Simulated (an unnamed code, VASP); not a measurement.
## BaTiO3 in VASP and in the unnamed code

File INCAR:

```
SYSTEM = BaTiO3
PREC     = Accurate       ! precision mode
ENCUT    = 1340           ! plane-wave cutoff, eV
EDIFF    = 1E-6           ! SCF threshold, eV
ISMEAR   = -1             ! smearing method
SIGMA    = 0.05           ! smearing width, eV
LREAL    = .FALSE.        ! projectors in reciprocal space
LASPH    = .TRUE.         ! aspherical terms in the spheres
NELM     = 120            ! most SCF steps
ALGO     = Normal         ! electronic algorithm
ISIF     = 2              ! what is computed and relaxed
LWAVE    = .FALSE.        ! write WAVECAR
LCHARG   = .FALSE.        ! write CHGCAR
GGA      = PE             ! functional
NBANDS   = 51             ! bands
GGA_COMPAT= .FALSE.
```

File KPOINTS:

```
regular mesh
0
G
  3 2 2
  0 0 0
```

POSCAR

```
BaTiO3
1.0
   -0.0915918800      0.0227814800     -3.9623969300
    3.8808838200      4.1317799600      0.0684987100
    3.9231712500     -4.1740673900      0.1138552900
Ba Ti O
2 2 6
Direct
    0.9974869000      0.0001477200      0.0004271700
    0.9998202700      0.4987526000      0.5010867700
    0.5007474000      0.4990591200      0.9978540800
    0.5036564600      0.9987681300      0.4973819700
    0.9989596600      0.4987799700      0.9982409700
    0.0019446300      0.9997553300      0.5021167700
    0.4941324700      0.2515279200      0.2525101600
    0.4993701600      0.7523144300      0.7482599000
    0.5032595700      0.2508647700      0.7496877100
    0.5006224800      0.7500300100      0.2524344900
```

The input input.yaml:

```yaml
crystal:
  lattice:
    - [-0.09159188, 0.02278148, -3.96239693]
    - [3.88088382, 4.13177996, 0.06849871]
    - [3.92317125, -4.17406739, 0.11385529]
  atoms:
    - { symbol: Ba, position: [0.9974869, 0.00014772, 0.00042717] }
    - { symbol: Ba, position: [0.99982027, 0.4987526, 0.50108677] }
    - { symbol: Ti, position: [0.5007474, 0.49905912, 0.99785408] }
    - { symbol: Ti, position: [0.50365646, 0.99876813, 0.49738197] }
    - { symbol: O, position: [0.99895966, 0.49877997, 0.99824097] }
    - { symbol: O, position: [0.00194463, 0.99975533, 0.50211677] }
    - { symbol: O, position: [0.49413247, 0.25152792, 0.25251016] }
    - { symbol: O, position: [0.49937016, 0.75231443, 0.7482599] }
    - { symbol: O, position: [0.50325957, 0.25086477, 0.74968771] }
    - { symbol: O, position: [0.50062248, 0.75003001, 0.25243449] }
hamiltonian:
  xc: pbe
  pseudopotentials: { kind: paw }
kpoints:
  mp_grid: { grid: [3, 2, 2] }
scf:
  occupations: { method: fermi_dirac, width: 0.05 }
output:
  forces: true
  stress: true
  eigenvalues: true
  write_density: true
  write_potential: true
  elf: true
  volumetric_format: npy
```

Alike in both runs: task single point; functional PBE; k mesh 3 × 2 × 2; occupations fermi-dirac, width 0.05 eV; no spin polarisation.

```csv
,VASP,unnamed code
version,VASP 6.6.1,unnamed code
potentials or method,"VASP PAW PBE potentials, release 64 (Ba_sv, Ti_sv, O_h)",unnamed-code PAW
plane-wave cutoff (eV),1340,420
valence electrons in the cell,80,80
```

VASP gave:

* gap on the k mesh at the Fermi level (eV): 1.54
* least direct gap on the mesh (eV): 1.54
* pressure (GPa): 5.0
* traceless stress, the component that is largest in VASP (GPa): -6.59
* rms of the force components (eV/Å): 0.101

Q: What did the unnamed code give for the same quantities?

A: gap on the k mesh at the Fermi level (eV): 1.57; least direct gap on the mesh (eV): 1.57; pressure (GPa): 3.3; traceless stress, the component that is largest in VASP (GPa): -6.34; rms of the force components (eV/Å): 0.100.

Atom by atom the forces differ by 0.003 eV/Å (rms over components).

The k mesh is coarse, so the values compare programs but aren't converged. Spin-orbit coupling is off throughout. Noted on the unnamed code's run: odd divisions of the mesh miss points on the zone boundary, where band edges often lie, so the gap on the mesh can be too wide.

Run times:

|  | VASP | unnamed code |
| --- | --- | --- |
| wall time | not given | 1.9 s |
| run on | 1 core | 4 threads |
| processor | Intel Xeon Platinum 8488C (Sapphire Rapids) | Arm Neoverse V1 |
| launch command | `mpirun -np 1 vasp_std > vasp.out` | `dft run input.yaml --threads 4 --pin off --max-ram 11264MiB --backend cpu --events-out ev --progress --plain --runs-dir out` |

Each time is that of a single run on a host shared with other jobs, which can slow it. A run may also have computed things that aren't shown. The unnamed code was a development build. These times show the scale of the cost.
